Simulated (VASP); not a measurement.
# MoS2 (P6_3/mmc) in VASP: a series of runs, part 2 of 2

VASP 6.6.1.

## (3) Single point, PBE+D3(BJ)

This run uses another cell than the first one, of 16.00 Å³/atom.

Input file INCAR:

```
SYSTEM = MoS2
PREC = Accurate ; ENCUT = 520
EDIFF = 1E-6 ; ISMEAR = 0
SIGMA = 0.02 ; LREAL = .False.
LASPH = .True. ; NELM = 100
ALGO = Normal ; ISIF = 2
LWAVE = .False. ; LCHARG = .True.
GGA = PE ; IVDW = 12
LELF = .True. ; LVHAR = .True.
NBANDS = 35
```

Input file KPOINTS:

```
Automatic mesh
0
Gamma
  15 15 4
  0 0 0
```

Input file POSCAR:

```
MoS2
1.0
    3.1035810316      0.0000000000      0.0000000000
   -1.5517905158      2.6877800161      0.0000000000
    0.0000000000      0.0000000000     11.5078347751
Mo S
2 4
Direct
    0.3333333333      0.6666666667      0.2500000000
    0.6666666667      0.3333333333      0.7500000000
    0.3333333333      0.6666666667      0.6136298831
    0.6666666667      0.3333333333      0.1136298831
    0.3333333333      0.6666666667      0.8863701169
    0.6666666667      0.3333333333      0.3863701169
```

Potentials or basis: VASP PAW PBE potentials, release 64 (Mo_sv, S).

Started as:

```sh
$ cat potpaw_PBE.64/Mo_sv/POTCAR potpaw_PBE.64/S/POTCAR > POTCAR
$ mpirun -np 1 vasp_std > vasp.out
```

Wall time 4.1 min (1 thread of Intel Xeon Platinum 8259CL at 2.50GHz (Skylake/Cascade Lake), shared host); peak memory 0.36 GiB.

It converged, with:

```
Free energy                : -46.0497 eV
Pressure                   : 5.4 GPa
Largest force              : 0.017 eV/Å
Band gap on the k mesh     : 0.51 eV (least direct gap 1.81 eV)
Dispersion energy per atom : -0.475 eV
```

Forces on the atoms (eV/Å):
```
Mo   0.000  0.000  0.000
Mo   0.000  0.000  0.000
S    0.000  0.000  0.017
S    0.000  0.000  0.017
S    0.000  0.000 -0.017
S    0.000  0.000 -0.017
```

Levels at points of the mesh, in eV from the valence-band top:
```
           k point  band 23  band 24  band 25  band 26  band 27  band 28  band 29  band 30
(0.00, 0.00, 0.00)    -2.27    -1.65    -0.84     0.00     1.97     1.97     2.01     2.01
(0.00, 0.00, 0.50)    -2.33    -2.33    -0.23    -0.23     1.96     1.96     1.96     1.96
```

Caveat: the cell stands under pressure. Expect the measured gap to be larger: semilocal functionals such as PBE lack the derivative discontinuity.

## (4) Single point, HSE06

This run uses another cell than the first one, of 17.31 Å³/atom.

Input file POSCAR:

```
MoS2
1.0
    3.1491697116      0.0000000000      0.0000000000
   -1.5745848558      2.7272609710      0.0000000000
    0.0000000000      0.0000000000     12.0898517559
Mo S
2 4
Direct
    0.3333333333      0.6666666667      0.2500000000
    0.6666666667      0.3333333333      0.7500000000
    0.3333333333      0.6666666667      0.6204901698
    0.6666666667      0.3333333333      0.1204901698
    0.3333333333      0.6666666667      0.8795098302
    0.6666666667      0.3333333333      0.3795098302
```

Input file INCAR.step1:

```
PREC = Accurate
ENCUT = 520
EDIFF = 1E-5
ISMEAR = 0
SIGMA = 0.01
LREAL = F
LASPH = T
NELM = 100
ALGO = Normal
ISIF = 2
LWAVE = T
NBANDS = 35
GGA = PE
KPAR = 4
```

Input file INCAR.step2:

```
PREC = Accurate
ENCUT = 520
EDIFF = 1E-6
ISMEAR = 0
SIGMA = 0.01
LREAL = F
LASPH = T
NELM = 100
ALGO = Normal
ISIF = 2
LWAVE = F
LCHARG = T
GGA = PE
LHFCALC = T
HFSCREEN = 0.2079
PRECFOCK = Fast
LVHAR = T
NBANDS = 35
ISTART = 1
KPAR = 4
```

Input file KPOINTS:

```
regular mesh
0
Gamma
  6 6 2
```

Started as:

```sh
$ cat potpaw_PBE.64/Mo_sv/POTCAR potpaw_PBE.64/S/POTCAR > POTCAR
$ cp INCAR.step1 INCAR
$ mpirun -np 4 vasp_std > vasp.out
$ cp INCAR.step2 INCAR
$ mpirun -np 4 vasp_std > vasp.out
```

It took 41 min on 4 MPI ranks of Intel Xeon Platinum 8175M at 2.50GHz (Skylake/Cascade Lake), shared host; peak memory 0.36 GiB.

It converged, with:

```
Free energy            : -52.2254 eV
Pressure               : -1.0 GPa
Largest force          : 0.567 eV/Å
Band gap on the k mesh : 1.34 eV (least direct gap 2.17 eV)
```

Forces on the atoms (eV/Å):
```
Mo   0.000  0.000  0.000
Mo   0.000  0.000  0.000
S    0.000  0.000  0.567
S    0.000  0.000  0.567
S    0.000  0.000 -0.567
S    0.000  0.000 -0.567
```

Stress tensor (GPa, compression positive):
```
-0.84  0.00  0.00
 0.00 -0.84  0.00
 0.00  0.00 -1.32
```

Levels at points of the mesh, in eV from the valence-band top:
```
           k point  band 22  band 23  band 24  band 25  band 26  band 27  band 28  band 29  band 30  band 31
(0.00, 0.00, 0.00)    -2.35    -2.35    -1.39    -1.33     0.00     2.81     2.81     2.85     2.85     2.92
(0.50, 0.00, 0.00)    -2.92    -2.01    -1.74    -1.69    -1.51     2.26     2.32     2.66     3.01     3.66
(0.00, 0.00, 0.50)    -2.38    -2.38    -2.38    -0.31    -0.31     2.81     2.81     2.81     2.81     3.07
(0.50, 0.00, 0.50)    -3.11    -1.88    -1.88    -1.58    -1.58     2.29     2.29     2.85     2.85     4.06
```

Caveat: the PAW data sets were made with another functional, which shifts forces and pressure a little; this functional lacks dispersion, which binds layers or chains, so the pressure and a relaxed spacing across them are unreliable.

## (5) Relaxation of shape and atoms at fixed volume, PBE+D3(BJ) (18.34 Å³/atom)

This run uses another cell than the first one, of 18.34 Å³/atom.

Input file INCAR:

```
SYSTEM = MoS2
  PREC = Accurate
  ENCUT = 600
  EDIFF = 1E-7
  ISMEAR = 0
  SIGMA = 0.02
  LREAL = .False.
  LASPH = .True.
  NELM = 80
  ALGO = Normal
  ISIF = 4
  LWAVE = .False.
  LCHARG = .False.
  GGA = PE
  IVDW = 12
  IBRION = 2
  NSW = 50
  EDIFFG = -0.01
```

Input file KPOINTS:

```
Automatic mesh
0
Gamma
  12 12 4
  0 0 0
```

Input file POSCAR:

```
MoS2
1.0
    3.1914844789      0.0000000000      0.0000000000
   -1.5957422394      2.7639066345      0.0000000000
    0.0000000000      0.0000000000     12.4776700673
Mo S
2 4
Direct
    0.3333333333      0.6666666667      0.2500000000
    0.6666666667      0.3333333333      0.7500000000
    0.3333333333      0.6666666667      0.6233982632
    0.6666666667      0.3333333333      0.1233982632
    0.3333333333      0.6666666667      0.8766017368
    0.6666666667      0.3333333333      0.3766017368
```

Started as:

```sh
$ cat potpaw_PBE.64/Mo_sv/POTCAR potpaw_PBE.64/S/POTCAR > POTCAR
$ mpirun -np 1 vasp_std > vasp.out
```

It took 17 min on 1 thread of AMD EPYC (Zen 4), shared host; peak memory 0.38 GiB.

The run converged. Its results:

* Free energy: -46.1296 eV
* Energy gained by relaxing: 5.6 meV/atom
* Ionic steps: 5
* Pressure after relaxing: -1.9 GPa
* Largest force after relaxing: 0.008 eV/Å
* Band gap on the k mesh: 1.04 eV (least direct gap 1.67 eV)
* Dispersion energy per atom: -0.412 eV

Forces in eV/Å, atoms in the order of the input:
```
Mo   0.000  0.000  0.000
Mo   0.000  0.000  0.000
S    0.000  0.000 -0.008
S    0.000  0.000 -0.008
S    0.000  0.000  0.008
S    0.000  0.000  0.008
```

The path:
| step | energy change (eV) | largest force (eV/Å) | pressure (GPa) | volume (Å³) |
| --- | --- | --- | --- | --- |
| 1 | 0.0000 | 0.4526 | -5.25 | 110.07 |
| 2 | -0.0199 | 0.0212 | -3.28 | 110.07 |
| 3 | -0.0199 | 0.0278 | -3.32 | 110.07 |
| 4 | -0.0298 | 0.0105 | -2.64 | 110.07 |
| 5 | -0.0334 | 0.0080 | -1.91 | 110.07 |

Final structure:
```
CELL_PARAMETERS angstrom
3.16847 0.00000 0.00000
-1.58423 2.74397 0.00000
0.00000 0.00000 12.65962
ATOMIC_POSITIONS crystal
Mo 0.33333 0.66667 0.25000
Mo 0.66667 0.33333 0.75000
S 0.33333 0.66667 0.62652
S 0.66667 0.33333 0.12652
S 0.33333 0.66667 0.87348
S 0.66667 0.33333 0.37348
```

Levels at points of the mesh, in eV from the valence-band top:
```tsv
k point	band 23	band 24	band 25	band 26	band 27	band 28	band 29	band 30
(0.00, 0.00, 0.00)	-2.03	-1.31	-1.01	0.00	2.22	2.22	2.24	2.24
(0.50, 0.00, 0.00)	-1.59	-1.45	-1.27	-1.18	1.72	1.75	2.13	2.35
(0.00, 0.00, 0.50)	-2.05	-2.05	-0.27	-0.27	2.22	2.22	2.22	2.22
(0.50, 0.00, 0.50)	-1.52	-1.52	-1.22	-1.22	1.73	1.73	2.25	2.25
```

A k mesh can miss the band edges.

## (6) Overview

| task | level | cell | k mesh | cutoff (eV) | smearing | grid for exact exchange (PRECFOCK) | share of exact exchange | screening parameter | gap on the mesh (eV) | pressure (GPa) | largest force (eV/Å) |
| --- | --- | --- | --- | --- | --- | --- | --- | --- | --- | --- | --- |
| relaxation of shape and atoms at fixed volume | PBE+D3(BJ) | relaxed from a = 3.117, b = 3.117, c = 11.968 Å, angles 90.0, 90.0, 120.0°, 6 atoms, atomic positions A | 12 × 12 × 4 | 600 | gaussian 0.02 eV | - | - | - | 0.68 | 1.7 | 0.01 |
| single point | PBE+D3(BJ) | a = 3.104, b = 3.104, c = 11.508 Å, angles 90.0, 90.0, 120.0°, 6 atoms, atomic positions B | 15 × 15 × 4 | 520 | gaussian 0.02 eV | - | - | - | 0.51 | 5.4 | 0.02 |
| single point | HSE06 | a = 3.149, b = 3.149, c = 12.090 Å, angles 90.0, 90.0, 120.0°, 6 atoms, atomic positions A | 6 × 6 × 2 | 520 | gaussian 0.01 eV | Fast | 0.25 | 0.2079 1/Å | 1.34 | -1.0 | 0.57 |
| relaxation of shape and atoms at fixed volume | PBE+D3(BJ) | relaxed from a = 3.191, b = 3.191, c = 12.478 Å, angles 90.0, 90.0, 120.0°, 6 atoms, atomic positions C | 12 × 12 × 4 | 600 | gaussian 0.02 eV | - | - | - | 1.04 | -1.9 | 0.01 |

Alike in all rows: potentials or basis VASP PAW PBE potentials, release 64 (Mo_sv, S); no spin polarisation.

Caveats: the cell stands under pressure (at least some runs); the PAW data sets were made with another functional, which shifts forces and pressure a little (at least some runs); this functional lacks dispersion, which binds layers or chains, so the pressure and a relaxed spacing across them are unreliable (at least some runs).

Total energies depend on the potentials used, so only differences within one code and one set of settings carry meaning.

## (7) Against experiment

Step 4. Against the measured gap of MoS2, 1.3 eV (indirect; 300 K; “Multiwavelength excitation Raman Scattering Analysis of bulk and 2 dimensional MoS2: Vibrational properties of atomically thin MoS2 layers”, 2015, arxiv:1506.03228), the calculated 1.34 eV is off by +0.04 eV. Spin-orbit coupling on Mo is left out. The value is that of HSE06 on a finite k mesh, which can miss the band edges, without temperature or zero-point motion.
